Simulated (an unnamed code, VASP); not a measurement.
**One calculation of TiSi6Mo, two programs**

```xyz
8
Lattice="3.3520 0.0000 0.0000 0.0000 3.3520 0.0000 0.0000 0.0000 10.1282" Properties=species:S:1:pos:R:3 pbc="T T T"
Ti    0.0000    0.0000    0.0000
Si    1.6760    1.6760    8.8193
Si    1.6760    1.6760    1.3089
Si    0.0000    0.0000    7.6280
Si    0.0000    0.0000    2.5002
Si    1.6760    1.6760    6.3515
Si    1.6760    1.6760    3.7767
Mo    0.0000    0.0000    5.0641
```

Alike in both runs: task relaxation of cell and atoms; functional PBE; k mesh 10 × 10 × 4; occupations gaussian, width 0.1 eV; no spin polarisation.

|  | VASP | unnamed code |
| --- | --- | --- |
| version | VASP 6.6.1 | unnamed code |
| potentials or method | VASP PAW PBE potentials, release 64 (Ti_sv, Si, Mo_sv) | scalar-relativistic, plane waves, PAW |
| plane-wave cutoff (eV) | 600 | 420 |
| valence electrons in the cell | 50 | 50 |

```tsv
	VASP	unnamed code	unnamed code less VASP
gap on the k mesh at the Fermi level, each at its own relaxed structure (eV)	none	none	-
relaxed volume (Å³/atom)	14.15	14.15	+0.001
relaxed length of the cell vector where the two differ most in proportion (Å)	10.218	10.219	+0.0009
```

A gap of «none» marks a metal or a gap that the smearing closes.

Cost of the runs:

- unnamed code: 78 s of wall time on 1 thread of an Intel Xeon at 2.7 GHz, started by `dft run input.yaml --threads 1 --pin off --max-ram 2560MiB --backend cpu --events-out ev --progress --plain --runs-dir out`.

Each time is that of a single run on a shared host, so it is rough. The unnamed code's time covers its whole relaxation, of 5 steps. The unnamed code was a development build.
